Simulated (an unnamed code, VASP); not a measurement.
# Two plane-wave programs on TiO2

```
CELL_PARAMETERS angstrom
-2.95365 3.25040 3.25041
2.95365 -3.25040 3.25041
2.95365 3.25040 -3.25041
ATOMIC_POSITIONS crystal
Ti 0.50000 0.75000 0.75000
Ti 0.50000 0.25000 0.25000
Ti 0.00000 0.00000 0.50000
Ti 0.00000 0.50000 0.00000
O 0.30461 0.30461 0.50000
O 0.19539 0.25000 0.94539
O 0.30461 0.80461 0.00000
O 0.80461 0.25000 0.55461
O 0.19539 0.75000 0.44539
O 0.80461 0.75000 0.05461
O 0.69539 0.19539 0.00000
O 0.69539 0.69539 0.50000
```

Alike in both runs: task single point; functional r2SCAN; k mesh 6 × 6 × 6; occupations gaussian, width 0.02 eV; no spin polarisation.

|  | VASP | unnamed code |
| --- | --- | --- |
| version | VASP 6.6.1 | unnamed code |
| potentials or method | VASP PAW PBE potentials, release 64 (Ti_sv, O) | scalar-relativistic, plane waves, PAW |
| plane-wave cutoff (eV) | 520 | 500 |
| valence electrons in the cell | 96 | 96 |

```csv
,VASP,unnamed code,unnamed code less VASP
gap on the k mesh at the Fermi level (eV),2.23,2.22,-0.009
least direct gap on the mesh (eV),2.23,2.22,-0.009
pressure (GPa),1.2,0.0,-1.25
"traceless stress, the component that is largest in VASP (GPa)",0.48,0.00,-0.480
rms of the force components (eV/Å),0.014,0.000,-0.0136
```

VASP's potentials were made for PBE, not for r2SCAN. Atom by atom the forces differ by 0.014 eV/Å (rms over components). The unnamed code's warnings: structure snapped to symmetry.

Time and hardware:

- unnamed code: 69 s of wall time on 2 threads of an Arm Neoverse V1, started by `dft run input.yaml --threads 2 --pin off --max-ram 5120MiB --backend cpu --events-out ev --progress --plain --runs-dir out`.

Each run was timed once on a host shared with other jobs, which can slow it. A run may also have computed things that aren't shown. The unnamed code was a development build.
